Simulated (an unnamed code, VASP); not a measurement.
**One calculation of Si, two programs**

Contents of INCAR:

```
SYSTEM = Si
PREC = Accurate
ENCUT = 520
EDIFF = 1E-6
ISMEAR = -1
SIGMA = 0.1
LREAL = .False.
LASPH = .True.
NELM = 100
ALGO = Normal
ISIF = 2
LWAVE = .False.
LCHARG = .True.
LELF = .True.
LVHAR = .True.
NBANDS = 11
```

KPOINTS

```
regular mesh
0
Gamma
  15 15 8
  0 0 0
```

The input POSCAR:

```
Si
1.0
    2.6296187756      0.0000000000      0.0000000000
   -1.3148093878      2.2773166620      0.0000000000
    0.0000000000      0.0000000000      4.4356630283
Si
2
Direct
    0.3333333333      0.6666666667      0.2500000000
    0.6666666667      0.3333333333      0.7500000000
```

Input for the unnamed code:

```yaml
crystal:
  lattice:
    - [2.6296187756, 0.0, 0.0]
    - [-1.3148093878, 2.277316662, 0.0]
    - [0.0, 0.0, 4.4356630283]
  atoms:
    - { symbol: Si, position: [0.3333333333, 0.6666666667, 0.25] }
    - { symbol: Si, position: [0.6666666667, 0.3333333333, 0.75] }
hamiltonian:
  xc: lda
  pseudopotentials:
    kind: paw
    paw:
      Si: "pseudopotentials/Si.paw"
basis:
  ecutwfc: 420
  fft_grid_basis: typed
kpoints:
  mp_grid: { grid: [15, 15, 8], shift: [0, 0, 0] }
magnetization:
  spin_polarized: false
scf:
  occupations: { method: fermi_dirac, width: 0.1 }
  lower_state_search: "off"
output:
  stress: true
```

Alike in both runs: task single point; functional LDA; k mesh 15 × 15 × 8; occupations fermi-dirac, width 0.1 eV; no spin polarisation.

```csv
,VASP,unnamed code
version,VASP 6.6.1,unnamed code
potentials or method,"VASP PAW LDA potentials, release 64 (Si), cutoff 520 eV","plane waves (420 eV) with PAW, scalar-relativistic"
valence electrons in the cell,8,8
```

```tsv
	VASP	unnamed code	unnamed code less VASP
pressure (GPa)	3.9	3.8	-0.08
traceless stress, the component that is largest in VASP (GPa)	0.82	0.81	-0.015
```

LDA's correlation is that of Perdew and Zunger in VASP and of Perdew and Wang (1992) in the unnamed code.
